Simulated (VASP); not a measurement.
Set up this calculation in VASP 6.6.1, as the native input.

```
Task                   : single point
Functional             : LDA
Potentials or basis    : VASP PAW LDA potentials, release 64 (Ta_pv)
Cutoff                 : 500 eV
k mesh                 : 18 × 18 × 18
Occupations            : gaussian, width 0.1 eV
Spin                   : no spin polarisation
Dipole correction      : no
Further INCAR settings : ALGO = Normal; EDIFF = 1e-06; NBANDS = 12
```

The structure of Ta lies in POSCAR:

```
Ta
1.0
   -1.6263448624      1.6263448624      1.6263448624
    1.6263448624     -1.6263448624      1.6263448624
    1.6263448624      1.6263448624     -1.6263448624
Ta
1
Direct
    0.0000000000      0.0000000000      0.0000000000
```

The input as run:

INCAR

```
SYSTEM = Ta
PREC = Accurate
ENCUT = 500
EDIFF = 1E-6
ISMEAR = 0
SIGMA = 0.1
LREAL = .FALSE.
LASPH = .TRUE.
NELM = 120
ALGO = Normal
ISIF = 2
LWAVE = .FALSE.
LCHARG = .FALSE.
NBANDS = 12
GGA_COMPAT = .FALSE.
```

KPOINTS

```
regular mesh
0
G
  18 18 18
  0 0 0
```

Potentials or basis: VASP PAW LDA potentials, release 64 (Ta_pv).

Launch:

```console
$ cat potpaw_LDA.64/Ta_pv/POTCAR > POTCAR
$ mpirun -np 1 vasp_std > vasp.out
```

It gave:

* Pressure: 0.9 GPa
* Band gap on the k mesh: zero (an odd number of electrons rules out a gap without spin polarisation)

Caveat: spin-orbit coupling is left out, which moves the levels of the heavy elements.

Run time: 18 s on 1 thread of Intel Xeon 8481C (shared host), peak memory 0.16 GiB.
